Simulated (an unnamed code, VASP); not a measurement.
SnO: VASP beside the unnamed code

Contents of INCAR:

```
PREC = Accurate ; ENCUT = 520
EDIFF = 1E-6 ; ISMEAR = 0
SIGMA = 0.1 ; LREAL = F
LASPH = T ; NELM = 80
ALGO = Normal ; ISIF = 2
LWAVE = F ; LCHARG = F
GGA = PE ; NBANDS = 50
```

Contents of KPOINTS:

```
Automatic mesh
0
Gamma
  4 4 2
```

The input POSCAR:

```
SnO
1.0
    2.5000000000     -2.8600000000      0.0000000000
    2.5000000000      2.8600000000      0.0000000000
    0.0000000000      0.0000000000     11.1200000000
Sn O
4 4
Direct
    0.0000000000      0.0000000000      0.0000000000
    0.0000000000      0.0000000000      0.5000000000
    0.5590000000      0.4410000000      0.2540000000
    0.4410000000      0.5590000000      0.7540000000
    0.9300000000      0.4300000000      0.3800000000
    0.0700000000      0.5700000000      0.8800000000
    0.5700000000      0.0700000000      0.3800000000
    0.4300000000      0.9300000000      0.8800000000
```

Input for the unnamed code:

```yaml
crystal:
  lattice:
    - [2.5, -2.86, 0.0]
    - [2.5, 2.86, 0.0]
    - [0.0, 0.0, 11.12]
  atoms:
    - { symbol: Sn, position: [0.0, 0.0, 0.0] }
    - { symbol: Sn, position: [0.0, 0.0, 0.5] }
    - { symbol: Sn, position: [0.559, 0.441, 0.254] }
    - { symbol: Sn, position: [0.441, 0.559, 0.754] }
    - { symbol: O, position: [0.93, 0.43, 0.38] }
    - { symbol: O, position: [0.07, 0.57, 0.88] }
    - { symbol: O, position: [0.57, 0.07, 0.38] }
    - { symbol: O, position: [0.43, 0.93, 0.88] }
basis:
  ecutwfc: 420
kpoints:
  mp_grid: { grid: [4, 4, 2] }
hamiltonian:
  xc: pbe
scf:
  occupations: { method: gaussian, width: 0.1 }
output:
  forces: true
  stress: true
  eigenvalues: true
```

Alike in both runs: task single point; functional PBE; k mesh 4 × 4 × 2; occupations gaussian, width 0.1 eV; no spin polarisation.

|  | VASP | unnamed code |
| --- | --- | --- |
| version | VASP 6.6.1 | unnamed code |
| potentials or method | VASP PAW PBE potentials, release 64 (Sn_d, O) | scalar-relativistic, plane waves, PAW |
| plane-wave cutoff (eV) | 520 | 420 |
| valence electrons in the cell | 80 | 80 |

The unnamed code gave:

* gap on the k mesh at the Fermi level (eV): none
* pressure (GPa): 10.0
* traceless stress, the component that is largest in VASP (GPa): 20.72
* rms of the force components (eV/Å): 3.713

Problem. Which values does VASP return?

Solution. gap on the k mesh at the Fermi level (eV): none; pressure (GPa): 10.1; traceless stress, the component that is largest in VASP (GPa): 20.62; rms of the force components (eV/Å): 3.736.

Atom by atom the forces differ by 0.044 eV/Å (rms over components). A gap of «none» marks a metal or a gap that the smearing closes.

The k mesh is coarse, so the values compare programs but aren't converged.

How long it took:

- unnamed code: 8.3 s of wall time on 2 threads of an Intel Xeon at 2.5 GHz (Skylake/Cascade Lake), started by `dft run input.yaml --threads 2 --pin off --max-ram 5120MiB --backend cpu --events-out ev --progress --plain --runs-dir out`.

Each run was timed once on a host shared with other jobs, which can slow it. A time includes anything else that the run computed. The unnamed code was a development build.
